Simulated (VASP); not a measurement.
# SnS2 (m.a) in VASP: single point with PBE+D3(BJ)

Aim: the single point of SnS2 (m.a) with PBE+D3(BJ).

Everything below comes from runs of VASP 6.6.1. Logs are shortened: lines on timing, memory, paths and dates and some standing lists are left out, and cuts for length are marked.

**1. The cell of the first run**

The cell holds a slab with vacuum, 3 atoms: a = 3.656 Å, b = 3.656 Å, c = 24.060 Å, α = 90.00°, β = 90.00°, γ = 120.00°.

**2. Single point, PBE+D3(BJ)**

INCAR

```
PREC = Accurate
ENCUT = 400
EDIFF = 1E-6
ISMEAR = 0
SIGMA = 0.04
LREAL = F
LASPH = T
NELM = 120
ALGO = Normal
ISIF = 2
LWAVE = F
LCHARG = F
LDIPOL = T
IDIPOL = 3
DIPOL = 0.5 0.5 0.378
GGA = PE
IVDW = 12
NBANDS = 20
GGA_COMPAT = F
NELMDL = -8
```

KPOINTS

```
Automatic mesh
0
Gamma
  12 12 1
```

POSCAR

```
SnS2
1.0
    3.6564268832      0.0000000000      0.0000000000
   -1.8282134416      3.1665585679      0.0000000000
    0.0000000000      0.0000000000     24.0600000000
S Sn
2 1
Direct
    0.3333333333      0.6666666667      0.3162454332
    0.6666666667      0.3333333333      0.4397043417
    0.0000000000      0.0000000000      0.3779975824
```

Potentials or basis: VASP PAW PBE potentials, release 64 (S, Sn_d).

On the command line:

```bash
$ cat potpaw_PBE.64/S/POTCAR potpaw_PBE.64/Sn_d/POTCAR > POTCAR
$ mpirun -np 1 vasp_std > vasp.out
```

OUTCAR:

```text
PREC = Accurate
   ENCUT = 400
   EDIFF = 1E-6
   ISMEAR = 0
   LREAL = F
   LASPH = T
   NELM = 120
   ISIF = 2
   GGA = PE
   IVDW = 12
   NELMDL = -8
 IVDW          = 12

 ion  position               nearest neighbor table
   1  0.333  0.667  0.316-   3 2.58   3 2.58   3 2.58
   2  0.667  0.333  0.440-   3 2.58   3 2.58   3 2.58
   3  0.000  0.000  0.378-   2 2.58   2 2.58   2 2.58   1 2.58   1 2.58   1 2.58

  LATTYP: Found a hexagonal cell.
 ALAT       =     3.6564268832
 C/A-ratio  =     6.5801944818

  Lattice vectors:

 A1 = (   3.6564268832,   0.0000000000,   0.0000000000)
 A2 = (  -1.8282134416,   3.1665585679,   0.0000000000)
 A3 = (   0.0000000000,   0.0000000000,  24.0600000000)

Analysis of symmetry for initial positions (statically):
=====================================================================
 Subroutine PRICEL returns:
 Original cell was already a primitive cell.

 Routine SETGRP: Setting up the symmetry group for a
 hexagonal supercell.

 Subroutine GETGRP returns: Found  6 space group operations
 (whereof  6 operations were pure point group operations)
 out of a pool of 24 trial point group operations.

The static configuration has the point symmetry C_3v.

Analysis of symmetry for dynamics (positions and initial velocities):
=====================================================================
 Subroutine PRICEL returns:
 Original cell was already a primitive cell.

 Routine SETGRP: Setting up the symmetry group for a
 hexagonal supercell.

 Subroutine GETGRP returns: Found  6 space group operations
 (whereof  6 operations were pure point group operations)
 out of a pool of 24 trial point group operations.

The dynamic configuration has the point symmetry C_3v.

 Subroutine INISYM returns: Found  6 space group operations
 (whereof  6 operations are pure point group operations),
 and found     1 'primitive' translations

----------------------------------------------------------------------------------------

                                     Primitive cell

  volume of cell :     278.5737

  direct lattice vectors                    reciprocal lattice vectors
     3.656426883  0.000000000  0.000000000     0.273491042  0.157900127  0.000000000
    -1.828213442  3.166558568  0.000000000     0.000000000  0.315800254  0.000000000
     0.000000000  0.000000000 24.060000000     0.000000000  0.000000000  0.041562760

  length of vectors
     3.656426883  3.656426883 24.060000000     0.315800254  0.315800254  0.041562760

  position of ions in fractional coordinates (direct lattice)
     0.333333333  0.666666667  0.316245433
     0.666666667  0.333333333  0.439704342
     0.000000000  0.000000000  0.377997582

  ion indices of the primitive-cell ions
   primitive index   ion index
                 1           1
                 2           2
                 3           3

----------------------------------------------------------------------------------------

 KPOINTS: Automatic mesh

Automatic generation of k-mesh.
 Grid dimensions read from file:
 generate k-points for:   12   12    1

 Generating k-lattice:

  Cartesian coordinates                     Fractional coordinates (reciprocal lattice)
     0.022790920  0.013158344  0.000000000     0.083333333  0.000000000  0.000000000
     0.000000000  0.026316688  0.000000000     0.000000000  0.083333333  0.000000000
     0.000000000  0.000000000  0.041562760     0.000000000  0.000000000  1.000000000

  Length of vectors
     0.026316688  0.026316688  0.041562760

  Shift w.r.t. Gamma in fractional coordinates (k-lattice)
     0.000000000  0.000000000  0.000000000

 Subroutine IBZKPT returns following result:
 ===========================================

 Found     19 irreducible k-points:

 Following reciprocal coordinates:
            Coordinates               Weight
  0.000000  0.000000  0.000000      1.000000
  0.083333  0.000000  0.000000      6.000000
  0.166667  0.000000  0.000000      6.000000
  0.250000  0.000000  0.000000      6.000000
  0.333333  0.000000  0.000000      6.000000
  0.416667  0.000000  0.000000      6.000000
[... 11 lines left out ...]
  0.333333  0.250000  0.000000     12.000000
  0.333333  0.333333  0.000000      2.000000
   k-points           NKPTS =     19   k-points in BZ     NKDIM =     19   number of bands    NBANDS=     20
   number of dos      NEDOS =    301   number of ions     NIONS =      3
   total plane-waves  NPLWV =  92160
   dimension x,y,z NGX =    24 NGY =   24 NGZ =  160
   dimension x,y,z NGXF=    48 NGYF=   48 NGZF=  320
   ions per type =               2   1
   NGX,Y,Z   is equivalent  to a cutoff of  10.91, 10.91, 11.06 a.u.
   NGXF,Y,Z  is equivalent  to a cutoff of  21.82, 21.82, 22.11 a.u.
 SYSTEM =  unknown system
   PREC   = accura    normal or accurate (medium, high low for compatibility)
   ISTART =      0    job   : 0-new  1-cont  2-samecut
   ICHARG =      2    charge: 1-file 2-atom 10-const
   ISPIN  =      1    spin polarized calculation?
   LNONCOLLINEAR =      F non collinear calculations
   LSORBIT =      F    spin-orbit coupling
   LASPH  =      T    aspherical Exc in radial PAW
   ENCUT  =  400.0 eV  29.40 Ry    5.42 a.u.   5.96  5.96 39.24*2*pi/ulx,y,z
   NELM   =    120;   NELMIN=  2; NELMDL= -8     # of ELM steps
   EDIFF  = 0.1E-05   stopping-criterion for ELM
   LREAL  =      F    real-space projection
   EDIFFG = 0.1E-04   stopping-criterion for IOM
   NSW    =      0    number of steps for IOM
   IBRION =     -1    ionic relax: 0-MD 1-quasi-New 2-CG
   NFREE  =      0    steps in history (QN), initial steepest desc. (CG)
   ISIF   =      2    stress and relaxation
   ISYM   =      2    0-nonsym 1-usesym 2-fastsym
   POTIM  = 0.5000    time-step for ionic-motion
   TEBEG  =    0.0;   TEEND  =   0.0 temperature during run
   PSTRESS=    0.0 pullay stress
   NELECT =      26.0000    total number of electrons
   NUPDOWN=      -1.0000    fix difference up-down
   EMIN   =  10.00;   EMAX   =-10.00  energy-range for DOS
   EFERMI =   0.00;   METHOD = LEGACY
   ISMEAR =     0;   SIGMA  =   0.04  broadening in eV -4-tet -1-fermi 0-gaus
   EFERMI_NEDOS =   21; number of points for ismear=-14 and -15
   IALGO  =     38    algorithm
   IMIX   =      4    mixing-type and parameters
     AMIX     =   0.40;   BMIX     =  1.00
     AMIX_MAG =   1.60;   BMIX_MAG =  1.00
  volume/ion in A,a.u.               =      92.86       626.64
  Fermi-wavevector in a.u.,A,eV,Ry     =   0.742596  1.403303  7.502916  0.551449
  Thomas-Fermi vector in A             =   1.837512
   LORBIT       =      0    0 simple, 1 ext, 2 COOP (PROOUT), +10 PAW based schemes
   GGA     = PE    functional components
   LHFCALC =     F    Hartree Fock is set to
   AEXX    =    0.0000 exact exchange contribution
   IVDW    =    12    specifies the selected vdW correction
   LEPSILON=     F    determine dielectric tensor
   LRPA    =     F    only Hartree local field effects (RPA)
 non-spin polarized calculation
 Gauss-broadening in eV      SIGMA  =   0.04
  energy-cutoff  :      400.00
  volume of cell :      278.57
 maximum number of plane-waves:      5110
 NGX is ok and might be reduce to    24
   NGX = 11   NGY = 11   NGZ = 79

 number of electron      26.0000004 magnetization

 dipolmoment           0.000000      0.000000     -0.000198 electrons x Angstroem

 Free energy of the ion-electron system (eV)
  ---------------------------------------------------
  ext. energy  EPLUGINS =         0.00000000
  ---------------------------------------------------
  free energy    TOTEN  =       -13.20378890 eV

  energy without entropy =      -13.20378890  energy(sigma->0) =      -13.20378890

 E-fermi :  -3.7672     XC(G=0):  -2.7746

 val. band max:       -3.9918065996   @ k =   0.1667   0.0000   0.0000
 cond. band min:      -2.4164529007   @ k =   0.5000   0.0000   0.0000
 fundamental gap:      1.5753536990
 Fermi energy:        -3.7671705496

 k-point     1 :       0.0000    0.0000    0.0000
  band No.  band energies     occupation
      1     -24.7678      2.00000
      2     -24.7678      2.00000
      3     -24.7245      2.00000
      4     -24.6995      2.00000
      5     -24.6995      2.00000
      6     -17.4310      2.00000
[... 12 lines left out ...]
     19       2.3787      0.00000
     20       2.9559      0.00000

 k-point     2 :       0.0833    0.0000    0.0000
  band No.  band energies     occupation
      1     -24.7717      2.00000
      2     -24.7635      2.00000
      3     -24.7214      2.00000
      4     -24.7025      2.00000
      5     -24.6994      2.00000
      6     -17.3542      2.00000
[... 12 lines left out ...]
     19       2.5540      0.00000
     20       3.0829      0.00000

 k-point     3 :       0.1667    0.0000    0.0000
  band No.  band energies     occupation
      1     -24.7838      2.00000
      2     -24.7528      2.00000
      3     -24.7150      2.00000
      4     -24.7073      2.00000
      5     -24.6982      2.00000
      6     -17.1281      2.00000
[... 12 lines left out ...]
     19       2.9649      0.00000
     20       3.4250      0.00000

 k-point     4 :       0.2500    0.0000    0.0000
  band No.  band energies     occupation
      1     -24.8022      2.00000
      2     -24.7415      2.00000
      3     -24.7216      2.00000
      4     -24.6964      2.00000
      5     -24.6930      2.00000
      6     -16.7678      2.00000
[... 314 lines left out ...]
 k-point    18 :       0.3333    0.2500    0.0000
  band No.  band energies     occupation
      1     -24.8064      2.00000
      2     -24.7674      2.00000
      3     -24.7140      2.00000
      4     -24.6910      2.00000
      5     -24.6719      2.00000
      6     -15.3327      2.00000
[... 12 lines left out ...]
     19       5.1761      0.00000
     20       5.4612      0.00000

 k-point    19 :       0.3333    0.3333    0.0000
  band No.  band energies     occupation
      1     -24.7874      2.00000
      2     -24.7873      2.00000
      3     -24.7007      2.00000
      4     -24.7007      2.00000
      5     -24.6746      2.00000
      6     -15.0835      2.00000
[... 12 lines left out ...]
     19       5.2798      0.00000
     20       5.2838      0.00000

------------------------ aborting loop because EDIFF is reached ----------------------------------------

 vacuum level on the upper side and lower side of the slab       (xc-potential included)        -0.016        -0.012

 Edisp (eV)   -0.69926

 E8    (eV) :    -0.3066

  FORCE on cell =-STRESS in cart. coord.  units (eV):
  Direction    XX          YY          ZZ          XY          YZ          ZX
  --------------------------------------------------------------------------------------
  -------------------------------------------------------------------------------------
  Total       0.10980     0.10980     0.01102    -0.00000     0.00000     0.00000
  in kB       0.63149     0.63149     0.06336    -0.00000     0.00000     0.00000
  external pressure =        0.44 kB  Pullay stress =        0.00 kB

 VOLUME and BASIS-vectors are now :
 -----------------------------------------------------------------------------
  energy-cutoff  :      400.00
  volume of cell :      278.57
      direct lattice vectors                 reciprocal lattice vectors
     3.656426883  0.000000000  0.000000000     0.273491042  0.157900127  0.000000000
    -1.828213442  3.166558568  0.000000000     0.000000000  0.315800254  0.000000000
     0.000000000  0.000000000 24.060000000     0.000000000  0.000000000  0.041562760

 POSITION                                       TOTAL-FORCE (eV/Angst)
 -----------------------------------------------------------------------------------
     -0.00000      2.11104      7.60887         0.000000     -0.000000     -0.008234
      1.82821      1.05552     10.57929        -0.000000     -0.000000      0.018693
      0.00000      0.00000      9.09462        -0.000000      0.000000     -0.010459
 -----------------------------------------------------------------------------------
    total drift:                               -0.000000     -0.000000      0.000016

  FREE ENERGIE OF THE ION-ELECTRON SYSTEM (eV)
  ---------------------------------------------------
  free  energy   TOTEN  =       -13.9030527006 eV

  energy  without entropy=      -13.9030527006  energy(sigma->0) =      -13.90305270

 vacuum level on the upper side and lower side of the slab         2.675         2.679
```

It took 2.6 min on 1 thread of AMD EPYC 7R13, shared host; peak memory 0.29 GiB.

What came out:

```
Free energy                : -13.9031 eV
Largest force              : 0.019 eV/Å
Band gap on the k mesh     : 1.58 eV, indirect (least direct gap 1.84 eV)
Dispersion energy per atom : -0.233 eV
```

Forces on the atoms (eV/Å):
```
S    0.000  0.000 -0.008
S    0.000  0.000  0.019
Sn   0.000  0.000 -0.010
```

Caveat: spin-orbit coupling is left out, which moves the levels of the heavy elements.
